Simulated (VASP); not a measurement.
# Au (P1) in VASP: single point with PBEsol

Aim: the single point of Au with PBEsol.

All numbers are computed with VASP 6.6.1; they aren't measurements. Logs are shortened: lines on timing, memory, paths and dates and some standing lists are left out, and cuts for length are marked.

## (1) The cell of the first run

The typed cell holds 4 atoms: a = 4.072 Å, b = 4.102 Å, c = 4.122 Å, α = 90.84°, β = 88.79°, γ = 89.33°.

## (2) Single point, PBEsol (atoms moved at random and the cell strained at random)

INCAR reads:

```
SYSTEM = Au
PREC     = Accurate       ! precision mode
ENCUT    = 500            ! plane-wave cutoff, eV
EDIFF    = 1E-6           ! SCF threshold, eV
ISMEAR   = 0              ! smearing method
SIGMA    = 0.15           ! smearing width, eV
LREAL    = .FALSE.        ! projectors in reciprocal space
LASPH    = .TRUE.         ! aspherical terms in the spheres
NELM     = 120            ! most SCF steps
ALGO     = Normal         ! electronic algorithm
ISIF     = 2              ! what is computed and relaxed
LWAVE    = .FALSE.        ! write WAVECAR
LCHARG   = .FALSE.        ! write CHGCAR
GGA      = PS             ! functional
NBANDS   = 30             ! bands
GGA_COMPAT= .FALSE.
```

KPOINTS reads:

```
Automatic mesh
0
G
  8 8 8
  0 0 0
```

POSCAR reads:

```
Au
1.0
    4.0712995319     -0.0239102034     -0.0433937359
    0.0239102034     -4.1013466590      0.0304049664
    0.0433937359      0.0304049664     -4.1220391985
Au
4
Direct
    0.0814180357      0.5506001669      0.5437830125
    0.4323988950     -0.0594419173      0.5335271955
    0.5156819990      0.5488917551     -0.0601967612
   -0.0294989298     -0.0400500047     -0.0171134468
```

Potentials or basis: VASP PAW PBE potentials, release 64 (Au).

Launch:

```console
$ cat potpaw_PBE.64/Au/POTCAR > POTCAR
$ mpirun -np 1 vasp_std > vasp.out
```

OUTCAR:

```text
SYSTEM = Au
   PREC = Accurate
   ENCUT = 500
   EDIFF = 1E-6
   ISMEAR = 0
   LREAL = .FALSE.
   LASPH = .TRUE.
   NELM = 120
   ISIF = 2
   GGA = PS

 ion  position               nearest neighbor table
   1  0.081  0.551  0.544-   2 2.16   3 2.43   4 2.48   3 2.80   2 2.87   4 2.92   3 3.02   2 3.07
                             4 3.08   4 3.37   3 3.43
   2  0.432  0.941  0.534-   1 2.16   3 2.36   4 2.61   1 2.87   4 2.90   3 2.92   4 2.98   3 3.01
                             1 3.07   4 3.12   3 3.53
   3  0.516  0.549  0.940-   2 2.36   1 2.43   4 2.53   4 2.77   1 2.80   2 2.92   2 3.01   1 3.02
                             4 3.04   4 3.30   1 3.43   2 3.53
   4  0.971  0.960  0.983-   1 2.48   3 2.53   2 2.61   3 2.77   2 2.90   1 2.92   2 2.98   3 3.04
                             1 3.08   2 3.12   3 3.30   1 3.37

  LATTYP: Found a triclinic cell.
 ALAT       =     5.7456326609
 B/A-ratio  =     0.7086427599
 C/A-ratio  =     1.0195329290
 COS(alpha) =     0.0067386348
 COS(beta)  =     0.5119943827
 COS(gamma) =     0.7003461505

  Lattice vectors:

 A1 = (   4.0473893285,   4.0774364556,  -0.0737987023)
 A2 = (   4.0712995319,  -0.0239102034,  -0.0433937359)
 A3 = (   0.0194835325,   4.1317516254,  -4.1524441649)

Analysis of symmetry for initial positions (statically):
=====================================================================
 Subroutine PRICEL returns:
 Original cell was already a primitive cell.

 Routine SETGRP: Setting up the symmetry group for a
 triclinic supercell.

 Subroutine GETGRP returns: Found  1 space group operations
 (whereof  1 operations were pure point group operations)
 out of a pool of  2 trial point group operations.

The static configuration has the point symmetry C_1 .

Analysis of symmetry for dynamics (positions and initial velocities):
=====================================================================
 Subroutine PRICEL returns:
 Original cell was already a primitive cell.

 Routine SETGRP: Setting up the symmetry group for a
 triclinic supercell.

 Subroutine GETGRP returns: Found  1 space group operations
 (whereof  1 operations were pure point group operations)
 out of a pool of  2 trial point group operations.

The dynamic configuration has the point symmetry C_1 .

 Subroutine INISYM returns: Found  1 space group operations
 (whereof  1 operations are pure point group operations),
 and found     1 'primitive' translations
[... 97 lines left out ...]
   ENCUT  =  500.0 eV  36.75 Ry    6.06 a.u.   7.42  7.48  7.52*2*pi/ulx,y,z
   NELM   =    120;   NELMIN=  2; NELMDL= -5     # of ELM steps
   EDIFF  = 0.1E-05   stopping-criterion for ELM
   LREAL  =      F    real-space projection
   EDIFFG = 0.1E-04   stopping-criterion for IOM
   NSW    =      0    number of steps for IOM
   IBRION =     -1    ionic relax: 0-MD 1-quasi-New 2-CG
   NFREE  =      0    steps in history (QN), initial steepest desc. (CG)
   ISIF   =      2    stress and relaxation
   ISYM   =      2    0-nonsym 1-usesym 2-fastsym
   POTIM  = 0.5000    time-step for ionic-motion
   TEBEG  =    0.0;   TEEND  =   0.0 temperature during run
   PSTRESS=    0.0 pullay stress
   NELECT =      44.0000    total number of electrons
   NUPDOWN=      -1.0000    fix difference up-down
   EMIN   =  10.00;   EMAX   =-10.00  energy-range for DOS
   EFERMI =   0.00;   METHOD = LEGACY
   ISMEAR =     0;   SIGMA  =   0.15  broadening in eV -4-tet -1-fermi 0-gaus
   EFERMI_NEDOS =   21; number of points for ismear=-14 and -15
   IALGO  =     38    algorithm
   IMIX   =      4    mixing-type and parameters
     AMIX     =   0.40;   BMIX     =  1.00
     AMIX_MAG =   1.60;   BMIX_MAG =  1.00
  volume/ion in A,a.u.               =      17.20       116.10
  Fermi-wavevector in a.u.,A,eV,Ry     =   1.410364  2.665201 27.063695  1.989125
  Thomas-Fermi vector in A             =   2.532325
   LORBIT       =      0    0 simple, 1 ext, 2 COOP (PROOUT), +10 PAW based schemes
   GGA     = PS    functional components
   LHFCALC =     F    Hartree Fock is set to
   AEXX    =    0.0000 exact exchange contribution
   IVDW    =     0    specifies the selected vdW correction
   LEPSILON=     F    determine dielectric tensor
   LRPA    =     F    only Hartree local field effects (RPA)
 non-spin polarized calculation
 Gauss-broadening in eV      SIGMA  =   0.15
  energy-cutoff  :      500.00
  volume of cell :       68.82
 maximum number of plane-waves:      1767
 NGX is ok and might be reduce to    30

 number of electron      43.9999996 magnetization

 Free energy of the ion-electron system (eV)
  ---------------------------------------------------
  ext. energy  EPLUGINS =         0.00000000
  ---------------------------------------------------
  free energy    TOTEN  =       -10.67166628 eV

  energy without entropy =      -10.65806887  energy(sigma->0) =      -10.66486758

 E-fermi :   9.3628     XC(G=0): -12.6596

 val. band max:        9.3628157789   @ k =   0.2500  -0.2500   0.1250
 cond. band min:       9.3629887434   @ k =   0.1250   0.2500   0.2500
 fundamental gap:      0.0001729645
 Fermi energy:         9.3628264930

 k-point     1 :       0.0000    0.0000    0.0000
  band No.  band energies     occupation
      1      -1.0069      2.00000
      2       0.9182      2.00000
      3       1.1326      2.00000
      4       1.3481      2.00000
      5       1.8337      2.00000
      6       1.9567      2.00000
[... 781 lines left out ...]
     29      20.1563      0.00000
     30      21.0929      0.00000

 [... further k-points ...]

------------------------ aborting loop because EDIFF is reached ----------------------------------------

  FORCE on cell =-STRESS in cart. coord.  units (eV):
  Direction    XX          YY          ZZ          XY          YZ          ZX
  --------------------------------------------------------------------------------------
  -------------------------------------------------------------------------------------
  Total       20.7018773     23.5855949     13.5450902    -11.8422182     -2.2253943     -2.7776933
  in kB      481.9882104    549.1279132    315.3614366   -275.7145864    -51.8123942    -64.6712093
  external PRESSURE =     448.8258534 kB  Pullay stress =       0.0000000 kB

 VOLUME and BASIS-vectors are now :
 -----------------------------------------------------------------------------
  energy-cutoff  :      500.00
  volume of cell :       68.82
      direct lattice vectors                 reciprocal lattice vectors
     4.071299532 -0.023910203 -0.043393736     0.245658022  0.001451399  0.002596809
     0.023910203 -4.101346659  0.030404966    -0.001451399 -0.243844264 -0.001813922
     0.043393736  0.030404966 -4.122039198    -0.002596809 -0.001813922 -0.242639089

 POSITION                                       TOTAL-FORCE (eV/Angst)
 -----------------------------------------------------------------------------------
      0.36824     -2.24362     -2.22829        -9.796308     11.058988      4.452946
      1.80607     -3.85167     -2.18939         8.203561    -12.431939      4.836246
      2.15340     -2.23495     -3.87959         2.187461      5.412318     -5.892613
      4.01680     -3.93041     -4.06442        -0.594713     -4.039368     -3.396580
 -----------------------------------------------------------------------------------
    total drift:                                0.000045      0.000036      0.000065

  FREE ENERGIE OF THE ION-ELECTRON SYSTEM (eV)
  ---------------------------------------------------
  free  energy   TOTEN  =       -10.6716662800 eV

  energy  without entropy=      -10.6580688703  energy(sigma->0) =      -10.66486758
```

Wall time 8.3 min (1 thread of Oxide Virtual Turin-like, shared host); peak memory 0.41 GiB.

Results:

- Free energy: -10.6717 eV
- Pressure: 44.9 GPa
- Largest force: 15.660 eV/Å
- Band gap on the k mesh: zero (bands 22 and 23 overlap by 1.70 eV)

Forces in eV/Å, atoms in the order of the input:
```
Au   -9.796  11.059   4.453
Au    8.204 -12.432   4.836
Au    2.187   5.412  -5.893
Au   -0.595  -4.039  -3.397
```

Stress tensor (GPa, compression positive):
```
 48.20 -27.57  -6.47
-27.57  54.91  -5.18
 -6.47  -5.18  31.54
```

Caveat: the cell differs from its parent crystal (atoms moved at random and the cell strained at random); the stress differs along the axes, from 32 to 55 GPa; the PAW data sets were made with another functional, which shifts forces and pressure a little; spin-orbit coupling is left out, which moves the levels of the heavy elements.
